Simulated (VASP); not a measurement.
Here is a VASP 6.6.1 calculation.

File INCAR:

```
SYSTEM = AcC2
PREC = Accurate ; ENCUT = 600
EDIFF = 1E-6 ; ISMEAR = 0
SIGMA = 0.05 ; LREAL = .FALSE.
LASPH = .TRUE. ; NELM = 100
ALGO = Normal ; ISIF = 4
LWAVE = .FALSE. ; LCHARG = .FALSE.
GGA = PE ; IBRION = 2
NSW = 60 ; EDIFFG = -0.01
```

File KPOINTS:

```
Automatic mesh
0
G
  6 6 6
  0 0 0
```

POSCAR

```
AcC2
1.0
   -2.0507709483      2.0507709483      3.3924828070
    2.0507709483     -2.0507709483      3.3924828070
    2.0507709483      2.0507709483     -3.3924828070
Ac C
1 2
Direct
    0.0000000000      0.0000000000      0.0000000000
    0.4049572737      0.4049572737      0.0000000000
    0.5950427263      0.5950427263      0.0000000000
```

Potentials or basis: VASP PAW PBE potentials, release 64 (Ac, C).

Command:

```sh
$ cat potpaw_PBE.64/Ac/POTCAR potpaw_PBE.64/C/POTCAR > POTCAR
$ mpirun -np 1 vasp_std > vasp.out
```

Q: Estimate the band gap on the k mesh.

A: Zero (an odd number of electrons rules out a gap without spin polarisation).

Stress tensor (GPa, compression positive):
```
-0.13  0.00  0.00
 0.00 -0.13  0.00
 0.00  0.00 -0.04
```

Caveat: spin-orbit coupling is left out, which moves the levels of the heavy elements; an odd number of electrons without spin polarisation forces a metal; a magnetic or distorted state may lie lower.

Time and hardware: the PBE cell relaxation behind this (3 atoms in its input) needed 95 s on one MPI rank of Intel Xeon Platinum 8259CL (Skylake/Cascade Lake). The host was shared, so the time is rough.
